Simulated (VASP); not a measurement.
# Ir (Pm-3m) in VASP: relaxation of cell and atoms with PBEsol

Aim: the relaxation of cell and atoms of Ir with PBEsol.

All numbers are computed with VASP 6.6.1; they aren't measurements. Logs are shortened: lines on timing, memory, paths and dates and some standing lists are left out, and cuts for length are marked.

**1. The cell of the first run**

Symmetry: Pm-3m, No. 221, cubic system. Conventional cell: a = 2.465 Å, b = 2.465 Å, c = 2.465 Å, α = 90.00°, β = 90.00°, γ = 90.00°. Ir (site symmetry m-3m) has 6 Ir at 2.47 Å within 3.3 Å.

This isn't the form of Ir at room conditions, which is fcc.

**2. Relaxation of cell and atoms, PBEsol**

The input, INCAR:

```
SYSTEM = Ir
PREC = Accurate
ENCUT = 500
EDIFF = 1E-7
ISMEAR = 0
SIGMA = 0.1
LREAL = .FALSE.
LASPH = .TRUE.
NELM = 120
ALGO = Normal
ISIF = 3
LWAVE = .FALSE.
LCHARG = .FALSE.
GGA = PS
IBRION = 2
NSW = 90
EDIFFG = -0.04
GGA_COMPAT = .FALSE.
NELMIN = 4
```

The input, KPOINTS:

```
Automatic mesh
0
G
  8 8 8
  0 0 0
```

The input, POSCAR:

```
Ir
1.0
    2.4653247458      0.0000000000      0.0000000000
    0.0000000000      2.4653247458      0.0000000000
    0.0000000000      0.0000000000      2.4653247458
Ir
1
Direct
    0.0000000000      0.0000000000      0.0000000000
```

Potentials or basis: VASP PAW PBE potentials, release 64 (Ir).

Started as:

```
> cat potpaw_PBE.64/Ir/POTCAR > POTCAR
> mpirun -np 1 vasp_std > vasp.out
```

OUTCAR:

```text
SYSTEM = Ir
   PREC = Accurate
   ENCUT = 500
   EDIFF = 1E-7
   ISMEAR = 0
   LREAL = .FALSE.
   LASPH = .TRUE.
   NELM = 120
   ISIF = 3
   GGA = PS
   IBRION = 2
   NSW = 90
   EDIFFG = -0.04
   NELMIN = 4

 ion  position               nearest neighbor table
   1  0.000  0.000  0.000-

  LATTYP: Found a simple cubic cell.
 ALAT       =     2.4653247458

  Lattice vectors:

 A1 = (   2.4653247458,   0.0000000000,   0.0000000000)
 A2 = (   0.0000000000,   2.4653247458,   0.0000000000)
 A3 = (   0.0000000000,   0.0000000000,   2.4653247458)

Analysis of symmetry for initial positions (statically):
=====================================================================
 Subroutine PRICEL returns:
 Original cell was already a primitive cell.

 Routine SETGRP: Setting up the symmetry group for a
 simple cubic supercell.

 Subroutine GETGRP returns: Found 48 space group operations
 (whereof 48 operations were pure point group operations)
 out of a pool of 48 trial point group operations.

The static configuration has the point symmetry O_h .

Analysis of symmetry for dynamics (positions and initial velocities):
=====================================================================
 Subroutine PRICEL returns:
 Original cell was already a primitive cell.

 Routine SETGRP: Setting up the symmetry group for a
 simple cubic supercell.

 Subroutine GETGRP returns: Found 48 space group operations
 (whereof 48 operations were pure point group operations)
 out of a pool of 48 trial point group operations.

The dynamic configuration has the point symmetry O_h .

 Subroutine INISYM returns: Found 48 space group operations
 (whereof 48 operations are pure point group operations),
 and found     1 'primitive' translations

----------------------------------------------------------------------------------------

                                     Primitive cell

  volume of cell :      14.9838

  direct lattice vectors                    reciprocal lattice vectors
     2.465324746  0.000000000  0.000000000     0.405626075  0.000000000  0.000000000
     0.000000000  2.465324746  0.000000000     0.000000000  0.405626075  0.000000000
     0.000000000  0.000000000  2.465324746     0.000000000  0.000000000  0.405626075

  length of vectors
     2.465324746  2.465324746  2.465324746     0.405626075  0.405626075  0.405626075

  position of ions in fractional coordinates (direct lattice)
     0.000000000  0.000000000  0.000000000

  ion indices of the primitive-cell ions
   primitive index   ion index
                 1           1

----------------------------------------------------------------------------------------

 KPOINTS: Automatic mesh

Automatic generation of k-mesh.
 Grid dimensions read from file:
 generate k-points for:    8    8    8

 Generating k-lattice:

  Cartesian coordinates                     Fractional coordinates (reciprocal lattice)
     0.050703259  0.000000000  0.000000000     0.125000000  0.000000000  0.000000000
     0.000000000  0.050703259  0.000000000     0.000000000  0.125000000  0.000000000
     0.000000000  0.000000000  0.050703259     0.000000000  0.000000000  0.125000000

  Length of vectors
     0.050703259  0.050703259  0.050703259

  Shift w.r.t. Gamma in fractional coordinates (k-lattice)
     0.000000000  0.000000000  0.000000000

 Subroutine IBZKPT returns following result:
 ===========================================

 Found     35 irreducible k-points:

 Following reciprocal coordinates:
            Coordinates               Weight
  0.000000  0.000000  0.000000      1.000000
  0.125000  0.000000  0.000000      6.000000
  0.250000  0.000000  0.000000      6.000000
  0.375000  0.000000  0.000000      6.000000
  0.500000  0.000000  0.000000      3.000000
  0.125000  0.125000  0.000000     12.000000
[... 16 lines left out ...]
  0.375000  0.375000  0.125000     24.000000
  0.500000  0.375000  0.125000     24.000000
 [... further k-points ...]
   k-points           NKPTS =     35   k-points in BZ     NKDIM =     35   number of bands    NBANDS=      8
   number of dos      NEDOS =    301   number of ions     NIONS =      1
   total plane-waves  NPLWV =   5832
   dimension x,y,z NGX =    18 NGY =   18 NGZ =   18
   dimension x,y,z NGXF=    36 NGYF=   36 NGZF=   36
   ions per type =               1
   NGX,Y,Z   is equivalent  to a cutoff of  12.14, 12.14, 12.14 a.u.
   NGXF,Y,Z  is equivalent  to a cutoff of  24.28, 24.28, 24.28 a.u.
 SYSTEM =  Ir
   PREC   = accura    normal or accurate (medium, high low for compatibility)
   ISTART =      0    job   : 0-new  1-cont  2-samecut
   ICHARG =      2    charge: 1-file 2-atom 10-const
   ISPIN  =      1    spin polarized calculation?
   LNONCOLLINEAR =      F non collinear calculations
   LSORBIT =      F    spin-orbit coupling
   LASPH  =      T    aspherical Exc in radial PAW
   ENCUT  =  500.0 eV  36.75 Ry    6.06 a.u.   4.49  4.49  4.49*2*pi/ulx,y,z
   NELM   =    120;   NELMIN=  4; NELMDL= -5     # of ELM steps
   EDIFF  = 0.1E-06   stopping-criterion for ELM
   LREAL  =      F    real-space projection
   EDIFFG = -.4E-01   stopping-criterion for IOM
   NSW    =     90    number of steps for IOM
   IBRION =      2    ionic relax: 0-MD 1-quasi-New 2-CG
   NFREE  =      1    steps in history (QN), initial steepest desc. (CG)
   ISIF   =      3    stress and relaxation
   ISYM   =      2    0-nonsym 1-usesym 2-fastsym
   POTIM  = 0.5000    time-step for ionic-motion
   TEBEG  =    0.0;   TEEND  =   0.0 temperature during run
   PSTRESS=    0.0 pullay stress
   NELECT =       9.0000    total number of electrons
   NUPDOWN=      -1.0000    fix difference up-down
   EMIN   =  10.00;   EMAX   =-10.00  energy-range for DOS
   EFERMI =   0.00;   METHOD = LEGACY
   ISMEAR =     0;   SIGMA  =   0.10  broadening in eV -4-tet -1-fermi 0-gaus
   EFERMI_NEDOS =   21; number of points for ismear=-14 and -15
   IALGO  =     38    algorithm
   IMIX   =      4    mixing-type and parameters
     AMIX     =   0.40;   BMIX     =  1.00
     AMIX_MAG =   1.60;   BMIX_MAG =  1.00
  volume/ion in A,a.u.               =      14.98       101.12
  Fermi-wavevector in a.u.,A,eV,Ry     =   1.381279  2.610240 25.959001  1.907933
  Thomas-Fermi vector in A             =   2.506078
   LORBIT       =      0    0 simple, 1 ext, 2 COOP (PROOUT), +10 PAW based schemes
   GGA     = PS    functional components
   LHFCALC =     F    Hartree Fock is set to
   AEXX    =    0.0000 exact exchange contribution
   IVDW    =     0    specifies the selected vdW correction
   LEPSILON=     F    determine dielectric tensor
   LRPA    =     F    only Hartree local field effects (RPA)
 conjugate gradient relaxation of ions
 non-spin polarized calculation
 Gauss-broadening in eV      SIGMA  =   0.10
  energy-cutoff  :      500.00
  volume of cell :       14.98
 maximum number of plane-waves:       392
 NGX is ok and might be reduce to    18

--------------------------------------- Ionic step        1  -------------------------------------------

 number of electron       8.9999999 magnetization

 Free energy of the ion-electron system (eV)
  ---------------------------------------------------
  ext. energy  EPLUGINS =         0.00000000
  ---------------------------------------------------
  free energy    TOTEN  =        -8.65506993 eV

  energy without entropy =       -8.64763915  energy(sigma->0) =       -8.65135454

------------------------ aborting loop because EDIFF is reached ----------------------------------------

  FORCE on cell =-STRESS in cart. coord.  units (eV):
  Direction    XX          YY          ZZ          XY          YZ          ZX
  --------------------------------------------------------------------------------------
  -------------------------------------------------------------------------------------
  Total        2.8803601      2.8803601      2.8803601      0.0000000      0.0000000     -0.0000000
  in kB      307.9888262    307.9888262    307.9888262      0.0000000      0.0000000     -0.0000000
  external PRESSURE =     307.9888262 kB  Pullay stress =       0.0000000 kB
[... 125 lines left out ...]
  energy  without entropy=       -8.7703589703  energy(sigma->0) =       -8.77405713

--------------------------------------- Ionic step        5  -------------------------------------------

 number of electron       9.0000001 magnetization

 Free energy of the ion-electron system (eV)
  ---------------------------------------------------
  ext. energy  EPLUGINS =         0.00000000
  ---------------------------------------------------
  free energy    TOTEN  =        -8.77779678 eV

  energy without entropy =       -8.77039809  energy(sigma->0) =       -8.77409743

 E-fermi :   7.9727     XC(G=0): -13.0914

 val. band max:        7.9707819448   @ k =   0.3750   0.2500   0.0000
 cond. band min:       8.0339151431   @ k =   0.5000   0.2500   0.0000
 fundamental gap:      0.0631331983
 Fermi energy:         7.9726505503

 k-point     1 :       0.0000    0.0000    0.0000
  band No.  band energies     occupation
      1      -1.6953      2.00000
      2       1.5283      2.00000
      3       1.5283      2.00000
      4       9.2053      0.00000
      5       9.2053      0.00000
      6       9.2053      0.00000
      7      23.5759      0.00000
      8      23.5759      0.00000
[... 243 lines left out ...]
 k-point    24 :       0.5000    0.3750    0.1250
  band No.  band energies     occupation
      1       1.6313      2.00000
      2       3.5511      2.00000
      3       5.6453      2.00000
      4       6.0681      2.00000
      5       8.9896      0.00000
      6      13.0005      0.00000
      7      14.0994      0.00000
      8      21.5162      0.00000

 [... further k-points ...]

------------------------ aborting loop because EDIFF is reached ----------------------------------------

  FORCE on cell =-STRESS in cart. coord.  units (eV):
  Direction    XX          YY          ZZ          XY          YZ          ZX
  --------------------------------------------------------------------------------------
  -------------------------------------------------------------------------------------
  Total        0.0024103      0.0024103      0.0024103      0.0000000      0.0000000      0.0000000
  in kB        0.2358138      0.2358138      0.2358138      0.0000000      0.0000000      0.0000000
  external PRESSURE =       0.2358138 kB  Pullay stress =       0.0000000 kB
[... 16 lines left out ...]
  FREE ENERGIE OF THE ION-ELECTRON SYSTEM (eV)
  ---------------------------------------------------
  free  energy   TOTEN  =        -8.7777967757 eV

  energy  without entropy=       -8.7703980884  energy(sigma->0) =       -8.77409743

 reached required accuracy - stopping structural energy minimisation
```

Wall time 19 s (1 thread of Intel Xeon 8481C, shared host); peak memory 0.13 GiB.

What came out:

```yaml
Free_energy: -8.7778 eV
Relaxed_volume: 16.38 Å³/atom
Relaxed_cell: a = 2.539 Å, b = 2.539 Å, c = 2.539 Å, α = 90.00°, β = 90.00°, γ = 90.00°
Space_group_after_relaxing_to_0.1_Å: Pm-3m (No. 221)
Pressure_after_relaxing: 0.0 GPa
Band_gap_on_the_k_mesh: zero (an odd number of electrons rules out a gap without spin polarisation)
```

Final structure:
```
Ir
1.0
     2.53945    0.00000    0.00000
     0.00000    2.53945    0.00000
     0.00000    0.00000    2.53945
Ir
1
Direct
  0.00000 0.00000 0.00000
```

Caveat: the PAW data sets were made with another functional, which shifts forces and pressure a little; spin-orbit coupling is left out, which moves the levels of the heavy elements.

The gap in the log of VASP goes by the Fermi energy; the results here count the filled bands.